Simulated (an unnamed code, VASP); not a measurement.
## Two plane-wave programs on BN

```
CELL_PARAMETERS angstrom
2.48825 0.00000 0.00000
-1.24412 2.15489 0.00000
0.00000 0.00000 6.50246
ATOMIC_POSITIONS crystal
B 0.33333 0.66667 0.25000
B 0.66667 0.33333 0.75000
N 0.33333 0.66667 0.75000
N 0.66667 0.33333 0.25000
```

Alike in both runs: functional LDA; k mesh 12 × 12 × 4; occupations fermi-dirac, width 0.02 eV; no spin polarisation.

The unnamed code relaxed the structure, and its values are those at the end. VASP's run is a single point on that final structure, the one shown.

```csv
,VASP,unnamed code
version,VASP 6.6.1,unnamed code
potentials or method,"VASP PAW LDA potentials, release 64 (B, N)",PAW plane waves
plane-wave cutoff (eV),600,420
valence electrons in the cell,16,16
```

```csv
,VASP,unnamed code,unnamed code less VASP
gap on the k mesh at the Fermi level (eV),4.06,4.07,+0.012
pressure (GPa),0.5,0.0,-0.47
```

The unnamed code warns that its potentials were made for another functional, while VASP's fit it. LDA's correlation is that of Perdew and Zunger in VASP and of Perdew and Wang (1992) in the unnamed code.

How long it took:

- unnamed code: 7.6 s of wall time on 2 threads of an Intel Xeon 6975P-C (Granite Rapids), started by `dft run input.yaml --threads 2 --pin off --max-ram 5120MiB --backend cpu --events-out ev --progress --plain --runs-dir out`.

Each time is that of a single run on a shared host, so it is rough. The unnamed code's time covers its whole relaxation, of 6 steps. The unnamed code was a development build.
